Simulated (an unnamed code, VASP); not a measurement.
**One calculation of TaF3, two programs**

```
CELL_PARAMETERS angstrom
3.90120 0.00000 0.00000
0.00000 3.90120 0.00000
0.00000 0.00000 3.90120
ATOMIC_POSITIONS crystal
Ta 0.00000 0.00000 0.00000
F 0.00000 0.00000 0.50000
F 0.00000 0.50000 0.00000
F 0.50000 0.00000 0.00000
```

Alike in both runs: task relaxation of cell and atoms; functional PBE; k mesh 7 × 7 × 7; occupations fermi-dirac, width 0.05 eV; no spin polarisation; Hubbard terms Ta d U = 8.0 eV.

|  | VASP | unnamed code |
| --- | --- | --- |
| version | VASP 6.6.1 | unnamed code |
| potentials or method | VASP PAW PBE potentials, release 64 (Ta_pv, F) | unnamed-code PAW |
| plane-wave cutoff (eV) | 600 | 420 |
| valence electrons in the cell | 32 | 34 |

|  | VASP | unnamed code | unnamed code less VASP |
| --- | --- | --- | --- |
| gap on the k mesh at the Fermi level, each at its own relaxed structure (eV) | none | none | - |
| relaxed volume (Å³/atom) | 18.73 | 18.23 | -0.503 |
| relaxed length of the cell vector where the two differ most in proportion (Å) | 4.216 | 4.178 | -0.0381 |

The programs project onto different local orbitals, so the same U acts differently, and such runs can settle in different states. A gap of «none» marks a metal or a gap that the smearing closes. VASP's potentials hold 32 valence electrons a cell and the unnamed code's 34, so a difference there can come from the potentials and not from the codes.

Spin-orbit coupling is off throughout. Noted on VASP's run: the volume moved by over 15 %. Noted on the unnamed code's run: the volume moved by over 15 %; the plane-wave basis is chosen anew once the cell has moved, so the energies of steps on either side of that aren't comparable.

Run times:

|  | VASP | unnamed code |
| --- | --- | --- |
| wall time | not given | 14 s |
| run on | 1 core | 2 threads |
| processor | AMD EPYC 7R13 | Arm Neoverse V1 |
| launch command | `mpirun -np 1 vasp_std > vasp.out` | `dft run input.yaml --threads 2 --pin off --max-ram 5632MiB --backend cpu --events-out ev --progress --plain --runs-dir out` |

Each time is that of a single run on a host shared with other jobs, which can slow it. The unnamed code's time covers its whole relaxation, of 10 steps. The unnamed code was a development build. These times show the scale of the cost.
